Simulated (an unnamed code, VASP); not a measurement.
## MnS: VASP beside the unnamed code

File INCAR:

```
PREC = Accurate
ENCUT = 520
EDIFF = 1E-6
ISMEAR = 0
SIGMA = 0.05
LREAL = F
LASPH = T
NELM = 150
ALGO = Normal
ISIF = 2
LWAVE = F
LCHARG = T
ISPIN = 2
MAGMOM = 5 -5 0 0
LORBIT = 11
LMAXMIX = 4
LDAU = T
LDAUTYPE = 2
LDAUL = 2 -1
LDAUU = 3.9 0
LDAUJ = 0 0
LDAUPRINT = 1
GGA = PE
LELF = T
LVHAR = T
NBANDS = 31
```

File KPOINTS:

```
regular mesh
0
Gamma
  4 4 3
```

File POSCAR:

```
MnS
1.0
    0.0000000000      2.6543123056     -2.6543123056
    0.0000000000      2.6543123056      2.6543123056
    5.3086246112      0.0000000000      0.0000000000
Mn S
2 2
Direct
    0.0000000000      0.0000000000      0.0000000000
    0.5000000000      0.5000000000      0.5000000000
    0.0000000000      1.0000000000      0.5000000000
    0.5000000000      1.5000000000      1.0000000000
```

Input for the unnamed code:

```yaml
crystal:
  lattice:
    - [0.0, 2.6543123056, -2.6543123056]
    - [0.0, 2.6543123056, 2.6543123056]
    - [5.3086246112, 0.0, 0.0]
  atoms:
    - { symbol: Mn, position: [0.0, 0.0, 0.0], spin: 5.0 }
    - { symbol: S, position: [0.0, 1.0, 0.5] }
    - { symbol: Mn, position: [0.5, 0.5, 0.5], spin: -5.0 }
    - { symbol: S, position: [0.5, 1.5, 1.0] }
basis:
  ecutwfc: 420
  ecutrho_ratio: 4
kpoints:
  mp_grid: { grid: [4, 4, 3] }
hamiltonian:
  xc: pbe
  hubbard: { sites: [{ species: Mn, l: d, u_eff: 3.9 }] }
scf:
  occupations: { method: gaussian, width: 0.05 }
output:
  forces: true
  stress: true
  eigenvalues: true
  populations: true
  hubbard: { sites: [{ species: Mn, l: d }] }
magnetization:
  spin_polarized: true
```

Alike in both runs: task single point; functional PBE; k mesh 4 × 4 × 3; occupations gaussian, width 0.05 eV; collinear spin; Hubbard terms Mn d U = 3.9 eV.

```csv
,VASP,unnamed code
version,VASP 6.6.1,unnamed code
potentials or method,"VASP PAW PBE potentials, release 64 (Mn_pv, S)","scalar-relativistic, plane waves, PAW"
plane-wave cutoff (eV),520,420
valence electrons in the cell,38,42
```

|  | VASP | unnamed code | unnamed code less VASP |
| --- | --- | --- | --- |
| gap on the k mesh at the Fermi level (eV) | 1.14 | 1.00 | -0.144 |
| least direct gap on the mesh (eV) | 2.50 | 2.40 | -0.099 |
| pressure (GPa) | -1.0 | -0.4 | +0.61 |
| net moment per atom (μB) | 0.00 | 0.00 | 0.000 |
| size of the moment on the site where the two differ most (μB) | 4.59 | 4.52 | -0.064 |

Site moments also hang on the region over which each program counts them. The programs project onto different local orbitals, so the same U acts differently, and such runs can settle in different states. VASP's potentials hold 38 valence electrons a cell and the unnamed code's 42, so a difference there can come from the potentials and not from the codes.

How long it took:

|  | VASP | unnamed code |
| --- | --- | --- |
| wall time | not given | 12 s |
| run on | 1 core | 2 threads |
| processor | Intel Xeon 6975P-C (Granite Rapids) | AMD EPYC (Zen 3) |
| launch command | `mpirun -np 1 vasp_std > vasp.out` | `dft run input.yaml --threads 2 --pin off --max-ram 5120MiB --backend cpu --events-out ev --progress --plain --runs-dir out` |

Each time is that of a single run on a shared host, so it is rough. A run may also have computed things that aren't shown. The unnamed code was a development build.
